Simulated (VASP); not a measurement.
# ZnOs2 (Fd-3m) in VASP: further runs

Runs on ZnOs2. Level: PBE. Tasks: single point, relaxation of cell and atoms.

Program: VASP 6.6.1. These are calculated values, not measurements. Logs are shortened: lines on timing, memory, paths and dates and some standing lists are left out, and cuts for length are marked.

### 1 The cell of the first run

The structure is cubic, space group Fd-3m (No. 227). Conventional cell: a = 7.278 Å, b = 7.278 Å, c = 7.278 Å, α = 90.00°, β = 90.00°, γ = 90.00°. Within 4.0 Å of Zn (site symmetry -43m) lie 12 Os at 3.02 Å and 4 Zn at 3.15 Å. Os (site symmetry -3m) has 6 Os at 2.57 Å and 6 Zn at 3.02 Å within 3.4 Å.

### 2 Single point, PBE

File INCAR:

```
SYSTEM = ZnOs2
PREC     = Accurate       ! precision mode
ENCUT    = 520            ! plane-wave cutoff, eV
EDIFF    = 1E-6           ! SCF threshold, eV
ISMEAR   = 0              ! smearing method
SIGMA    = 0.1            ! smearing width, eV
LREAL    = .FALSE.        ! projectors in reciprocal space
LASPH    = .TRUE.         ! aspherical terms in the spheres
NELM     = 100            ! most SCF steps
ALGO     = Fast           ! electronic algorithm
ISIF     = 2              ! what is computed and relaxed
LWAVE    = .FALSE.        ! write WAVECAR
LCHARG   = .FALSE.        ! write CHGCAR
GGA      = PE             ! functional
NBANDS   = 37             ! bands
```

File KPOINTS:

```
Automatic mesh
0
G
  4 4 4
  0 0 0
```

File POSCAR:

```
ZnOs2
1.0
    0.0000000000      3.6387570713      3.6387570713
    3.6387570713      0.0000000000      3.6387570713
    3.6387570713      3.6387570713      0.0000000000
Zn Os
2 4
Direct
    0.0000000000      0.0000000000      0.0000000000
    0.2500000000      0.2500000000      0.2500000000
    0.6250000000      0.6250000000      0.6250000000
    0.1250000000      0.6250000000      0.6250000000
    0.6250000000      0.6250000000      0.1250000000
    0.6250000000      0.1250000000      0.6250000000
```

Potentials or basis: VASP PAW PBE potentials, release 64 (Zn, Os).

Launch:

```bash
$ cat potpaw_PBE.64/Zn/POTCAR potpaw_PBE.64/Os/POTCAR > POTCAR
$ mpirun -np 1 vasp_std > vasp.out
```

OUTCAR:

```text
SYSTEM = ZnOs2
   PREC = Accurate
   ENCUT = 520
   EDIFF = 1E-6
   ISMEAR = 0
   LREAL = .FALSE.
   LASPH = .TRUE.
   NELM = 100
   ISIF = 2
   GGA = PE

 ion  position               nearest neighbor table
   1  0.000  0.000  0.000-   3 3.02   5 3.02   6 3.02   3 3.02   4 3.02   5 3.02   3 3.02   4 3.02
                             6 3.02   4 3.02   5 3.02   6 3.02
   2  0.250  0.250  0.250-   4 3.02   5 3.02   6 3.02   3 3.02   4 3.02   6 3.02   3 3.02   4 3.02
                             5 3.02   3 3.02   5 3.02   6 3.02
   3  0.625  0.625  0.625-   4 2.57   5 2.57   6 2.57   5 2.57   6 2.57   4 2.57   1 3.02   2 3.02
                             1 3.02   2 3.02   1 3.02   2 3.02
   4  0.125  0.625  0.625-   3 2.57   5 2.57   6 2.57   3 2.57   5 2.57   6 2.57   2 3.02   1 3.02
                             1 3.02   2 3.02   2 3.02   1 3.02
   5  0.625  0.625  0.125-   3 2.57   3 2.57   4 2.57   6 2.57   6 2.57   4 2.57   1 3.02   2 3.02
                             1 3.02   2 3.02   1 3.02   2 3.02
   6  0.625  0.125  0.625-   3 2.57   5 2.57   3 2.57   4 2.57   5 2.57   4 2.57   2 3.02   1 3.02
                             2 3.02   2 3.02   1 3.02   1 3.02

  LATTYP: Found a face centered cubic cell.
 ALAT       =     7.2775141426

  Lattice vectors:

 A1 = (   0.0000000000,   3.6387570713,   3.6387570713)
 A2 = (   3.6387570713,   0.0000000000,   3.6387570713)
 A3 = (   3.6387570713,   3.6387570713,   0.0000000000)

Analysis of symmetry for initial positions (statically):
=====================================================================
 Subroutine PRICEL returns:
 Original cell was already a primitive cell.

 Routine SETGRP: Setting up the symmetry group for a
 face centered cubic supercell.

 Subroutine GETGRP returns: Found 48 space group operations
 (whereof 24 operations were pure point group operations)
 out of a pool of 48 trial point group operations.

The static configuration has the point symmetry T_d .
 The point group associated with its full space group is O_h .

Analysis of symmetry for dynamics (positions and initial velocities):
=====================================================================
 Subroutine PRICEL returns:
 Original cell was already a primitive cell.

 Routine SETGRP: Setting up the symmetry group for a
 face centered cubic supercell.

 Subroutine GETGRP returns: Found 48 space group operations
 (whereof 24 operations were pure point group operations)
 out of a pool of 48 trial point group operations.

The dynamic configuration has the point symmetry T_d .
 The point group associated with its full space group is O_h .

 Subroutine INISYM returns: Found 48 space group operations
 (whereof 24 operations are pure point group operations),
 and found     1 'primitive' translations

----------------------------------------------------------------------------------------

                                     Primitive cell

  volume of cell :      96.3583

  direct lattice vectors                    reciprocal lattice vectors
     0.000000000  3.638757071  3.638757071    -0.137409558  0.137409558  0.137409558
     3.638757071  0.000000000  3.638757071     0.137409558 -0.137409558  0.137409558
     3.638757071  3.638757071  0.000000000     0.137409558  0.137409558 -0.137409558

  length of vectors
     5.145979600  5.145979600  5.145979600     0.238000336  0.238000336  0.238000336

  position of ions in fractional coordinates (direct lattice)
     0.000000000  0.000000000  0.000000000
     0.250000000  0.250000000  0.250000000
     0.625000000  0.625000000  0.625000000
     0.125000000  0.625000000  0.625000000
     0.625000000  0.625000000  0.125000000
     0.625000000  0.125000000  0.625000000

  ion indices of the primitive-cell ions
   primitive index   ion index
                 1           1
                 2           2
                 3           3
                 4           4
                 5           5
                 6           6

----------------------------------------------------------------------------------------

 KPOINTS: Automatic mesh

Automatic generation of k-mesh.
 Grid dimensions read from file:
 generate k-points for:    4    4    4

 Generating k-lattice:

  Cartesian coordinates                     Fractional coordinates (reciprocal lattice)
    -0.034352389  0.034352389  0.034352389     0.250000000  0.000000000  0.000000000
     0.034352389 -0.034352389  0.034352389     0.000000000  0.250000000  0.000000000
     0.034352389  0.034352389 -0.034352389     0.000000000  0.000000000  0.250000000

  Length of vectors
     0.059500084  0.059500084  0.059500084

  Shift w.r.t. Gamma in fractional coordinates (k-lattice)
     0.000000000  0.000000000  0.000000000

 Subroutine IBZKPT returns following result:
 ===========================================

 Found      8 irreducible k-points:

 Following reciprocal coordinates:
            Coordinates               Weight
  0.000000  0.000000  0.000000      1.000000
  0.250000  0.000000  0.000000      8.000000
  0.500000  0.000000  0.000000      4.000000
  0.250000  0.250000  0.000000      6.000000
  0.500000  0.250000  0.000000     24.000000
 -0.250000  0.250000  0.000000     12.000000
  0.500000  0.500000  0.000000      3.000000
 -0.250000  0.500000  0.250000      6.000000
   k-points           NKPTS =      8   k-points in BZ     NKDIM =      8   number of bands    NBANDS=     37
   number of dos      NEDOS =    301   number of ions     NIONS =      6
   total plane-waves  NPLWV =  64000
   dimension x,y,z NGX =    40 NGY =   40 NGZ =   40
   dimension x,y,z NGXF=    80 NGYF=   80 NGZF=   80
   ions per type =               2   4
   NGX,Y,Z   is equivalent  to a cutoff of  12.92, 12.92, 12.92 a.u.
   NGXF,Y,Z  is equivalent  to a cutoff of  25.84, 25.84, 25.84 a.u.
 SYSTEM =  ZnOs2
   PREC   = accura    normal or accurate (medium, high low for compatibility)
   ISTART =      0    job   : 0-new  1-cont  2-samecut
   ICHARG =      2    charge: 1-file 2-atom 10-const
   ISPIN  =      1    spin polarized calculation?
   LNONCOLLINEAR =      F non collinear calculations
   LSORBIT =      F    spin-orbit coupling
   LASPH  =      T    aspherical Exc in radial PAW
   ENCUT  =  520.0 eV  38.22 Ry    6.18 a.u.   9.57  9.57  9.57*2*pi/ulx,y,z
   NELM   =    100;   NELMIN=  2; NELMDL= -5     # of ELM steps
   EDIFF  = 0.1E-05   stopping-criterion for ELM
   LREAL  =      F    real-space projection
   EDIFFG = 0.1E-04   stopping-criterion for IOM
   NSW    =      0    number of steps for IOM
   IBRION =     -1    ionic relax: 0-MD 1-quasi-New 2-CG
   NFREE  =      0    steps in history (QN), initial steepest desc. (CG)
   ISIF   =      2    stress and relaxation
   ISYM   =      2    0-nonsym 1-usesym 2-fastsym
   POTIM  = 0.5000    time-step for ionic-motion
   TEBEG  =    0.0;   TEEND  =   0.0 temperature during run
   PSTRESS=    0.0 pullay stress
   NELECT =      56.0000    total number of electrons
   NUPDOWN=      -1.0000    fix difference up-down
   EMIN   =  10.00;   EMAX   =-10.00  energy-range for DOS
   EFERMI =   0.00;   METHOD = LEGACY
   ISMEAR =     0;   SIGMA  =   0.10  broadening in eV -4-tet -1-fermi 0-gaus
   EFERMI_NEDOS =   21; number of points for ismear=-14 and -15
   IALGO  =     68    algorithm
   IMIX   =      4    mixing-type and parameters
     AMIX     =   0.40;   BMIX     =  1.00
     AMIX_MAG =   1.60;   BMIX_MAG =  1.00
  volume/ion in A,a.u.               =      16.06       108.38
  Fermi-wavevector in a.u.,A,eV,Ry     =   1.366180  2.581705 25.394547  1.866447
  Thomas-Fermi vector in A             =   2.492343
   LORBIT       =      0    0 simple, 1 ext, 2 COOP (PROOUT), +10 PAW based schemes
   GGA     = PE    functional components
   LHFCALC =     F    Hartree Fock is set to
   AEXX    =    0.0000 exact exchange contribution
   IVDW    =     0    specifies the selected vdW correction
   LEPSILON=     F    determine dielectric tensor
   LRPA    =     F    only Hartree local field effects (RPA)
 non-spin polarized calculation
 RMM-DIIS sequential band-by-band and
 Gauss-broadening in eV      SIGMA  =   0.10
  energy-cutoff  :      520.00
  volume of cell :       96.36
 maximum number of plane-waves:      2637
 NGX is ok and might be reduce to    40

 number of electron      56.0000009 magnetization

 Free energy of the ion-electron system (eV)
  ---------------------------------------------------
  ext. energy  EPLUGINS =         0.00000000
  ---------------------------------------------------
  free energy    TOTEN  =       -42.86898833 eV

  energy without entropy =      -42.82042916  energy(sigma->0) =      -42.84470875

 E-fermi :   6.0163     XC(G=0): -12.5178

 val. band max:        6.0042540658   @ k =  -0.2500   0.2500   0.0000
 cond. band min:       6.0180096103   @ k =   0.5000   0.0000   0.0000
 fundamental gap:      0.0137555445
 Fermi energy:         6.0163087597

 k-point     1 :       0.0000    0.0000    0.0000
  band No.  band energies     occupation
      1      -4.1977      2.00000
      2      -2.1018      2.00000
      3      -1.2740      2.00000
      4      -1.2740      2.00000
      5      -1.2740      2.00000
      6      -1.0694      2.00000
[... 29 lines left out ...]
     36       9.8071      0.00000
     37       9.8344      0.00000

 k-point     2 :       0.2500    0.0000    0.0000
  band No.  band energies     occupation
      1      -3.5193      2.00000
      2      -1.6475      2.00000
      3      -1.2450      2.00000
      4      -1.2450      2.00000
      5      -1.1324      2.00000
      6      -1.0482      2.00000
[... 29 lines left out ...]
     36       9.8027      0.00000
     37      10.8989      0.00000
[... 198 lines left out ...]
     36       9.7091      0.00000
     37      13.3896      0.00000

 k-point     8 :      -0.2500    0.5000    0.2500
  band No.  band energies     occupation
      1      -1.3929      2.00000
      2      -1.3929      2.00000
      3      -1.1547      2.00000
      4      -1.1547      2.00000
      5      -1.0469      2.00000
      6      -1.0469      2.00000
[... 29 lines left out ...]
     36      10.4330      0.00000
     37      10.8235      0.00000

------------------------ aborting loop because EDIFF is reached ----------------------------------------

  FORCE on cell =-STRESS in cart. coord.  units (eV):
  Direction    XX          YY          ZZ          XY          YZ          ZX
  --------------------------------------------------------------------------------------
  -------------------------------------------------------------------------------------
  Total        0.0849324      0.0849324      0.0849324      0.0000000      0.0000000      0.0000000
  in kB        1.4121956      1.4121956      1.4121956      0.0000000      0.0000000      0.0000000
  external PRESSURE =       1.4121956 kB  Pullay stress =       0.0000000 kB

 VOLUME and BASIS-vectors are now :
 -----------------------------------------------------------------------------
  energy-cutoff  :      520.00
  volume of cell :       96.36
      direct lattice vectors                 reciprocal lattice vectors
     0.000000000  3.638757071  3.638757071    -0.137409558  0.137409558  0.137409558
     3.638757071  0.000000000  3.638757071     0.137409558 -0.137409558  0.137409558
     3.638757071  3.638757071  0.000000000     0.137409558  0.137409558 -0.137409558

 POSITION                                       TOTAL-FORCE (eV/Angst)
 -----------------------------------------------------------------------------------
      0.00000      0.00000      0.00000        -0.000000     -0.000000     -0.000000
      1.81938      1.81938      1.81938         0.000000      0.000000      0.000000
      4.54845      4.54845      4.54845         0.000000      0.000000     -0.000000
      4.54845      2.72907      2.72907         0.000000      0.000000     -0.000000
      2.72907      2.72907      4.54845         0.000000      0.000000     -0.000000
      2.72907      4.54845      2.72907         0.000000      0.000000     -0.000000
 -----------------------------------------------------------------------------------
    total drift:                               -0.000000     -0.000000      0.000000

  FREE ENERGIE OF THE ION-ELECTRON SYSTEM (eV)
  ---------------------------------------------------
  free  energy   TOTEN  =       -42.8689883335 eV

  energy  without entropy=      -42.8204291616  energy(sigma->0) =      -42.84470875
```

It took 42 s on 1 thread of Intel Xeon Platinum 8488C (Sapphire Rapids), shared host; peak memory 0.24 GiB.

Results:

* Free energy: -42.8690 eV
* Pressure: 0.1 GPa
* Band gap on the k mesh: zero (bands 28 and 29 overlap by 0.74 eV)

Levels at points of the mesh, in eV from the Fermi level:
```csv
k point,band 26,band 27,band 28,band 29,band 30,band 31
"(0.00, 0.00, 0.00)",0.16,0.16,0.52,0.52,0.74,0.74
"(0.50, 0.00, 0.00)",-1.78,0.00,0.08,0.08,0.41,0.41
"(0.50, 0.50, 0.00)",-2.00,-1.67,-1.67,0.10,0.10,0.42
```

Caveat: the k points lie up to 0.37 Å⁻¹ apart, too coarse for converged energies and pressures of a metal; spin-orbit coupling is left out, which moves the levels of the heavy elements.

### 3 Relaxation of cell and atoms, PBE

This run uses another cell than the first one, of 13.68 Å³/atom.

File INCAR:

```
SYSTEM = ZnOs2
PREC     = Accurate       ! precision mode
ENCUT    = 600            ! plane-wave cutoff, eV
EDIFF    = 1E-6           ! SCF threshold, eV
ISMEAR   = 0              ! smearing method
SIGMA    = 0.1            ! smearing width, eV
LREAL    = .FALSE.        ! projectors in reciprocal space
LASPH    = .TRUE.         ! aspherical terms in the spheres
NELM     = 100            ! most SCF steps
ALGO     = Normal         ! electronic algorithm
ISIF     = 3              ! what is computed and relaxed
LWAVE    = .FALSE.        ! write WAVECAR
LCHARG   = .FALSE.        ! write CHGCAR
GGA      = PE             ! functional
IBRION   = 2              ! ionic algorithm
NSW      = 90             ! ionic steps
EDIFFG   = -0.04          ! ionic threshold
```

KPOINTS is that of step 2.

POSCAR: that of step 2 with these lines changed.

```diff
@@ -2,5 +2,5 @@
 1.0
-    0.0000000000      3.6387570713      3.6387570713
-    3.6387570713      0.0000000000      3.6387570713
-    3.6387570713      3.6387570713      0.0000000000
+    0.0000000000      3.4497285459      3.4497285459
+    3.4497285459      0.0000000000      3.4497285459
+    3.4497285459      3.4497285459      0.0000000000
 Zn Os
```

Potentials or basis: VASP PAW PBE potentials, release 64 (Zn, Os).

Launch:

```bash
$ cat potpaw_PBE.64/Zn/POTCAR potpaw_PBE.64/Os/POTCAR > POTCAR
$ mpirun -np 1 vasp_std > vasp.out
```

Wall time 2.7 min (1 thread of Intel Xeon Platinum 8488C (Sapphire Rapids), shared host); peak memory 0.26 GiB.

It converged, with:

```yaml
Free_energy: -42.8636 eV
Relaxed_volume: 16.06 Å³/atom
Relaxed_cell: a = 5.146 Å, b = 5.146 Å, c = 5.146 Å, α = 60.00°, β = 60.00°, γ = 60.00°
Space_group_after_relaxing_to_0.1_Å: Fd-3m (No. 227)
Pressure_after_relaxing: 0.1 GPa
Band_gap_on_the_k_mesh: zero (bands 28 and 29 overlap by 0.74 eV)
```

Final structure:
```
Zn Os
1.0
     0.00000    3.63890    3.63890
     3.63890    0.00000    3.63890
     3.63890    3.63890    0.00000
Zn Os
2 4
Direct
  0.00000 0.00000 0.00000
  0.25000 0.25000 0.25000
  0.62500 0.62500 0.62500
  0.12500 0.62500 0.62500
  0.62500 0.62500 0.12500
  0.62500 0.12500 0.62500
```

Levels at points of the mesh, in eV from the Fermi level:
```tsv
k point	band 26	band 27	band 28	band 29	band 30	band 31
(0.00, 0.00, 0.00)	0.16	0.16	0.52	0.52	0.74	0.74
(0.50, 0.00, 0.00)	-1.78	0.00	0.08	0.08	0.41	0.41
(0.50, 0.50, 0.00)	-2.00	-1.67	-1.67	0.10	0.10	0.42
```

Caveat: the k points lie up to 0.37 Å⁻¹ apart in the final cell, too coarse for converged energies and pressures of a metal; the volume moved by over 15 % at a fixed basis, so the end points are rough; spin-orbit coupling is left out, which moves the levels of the heavy elements.
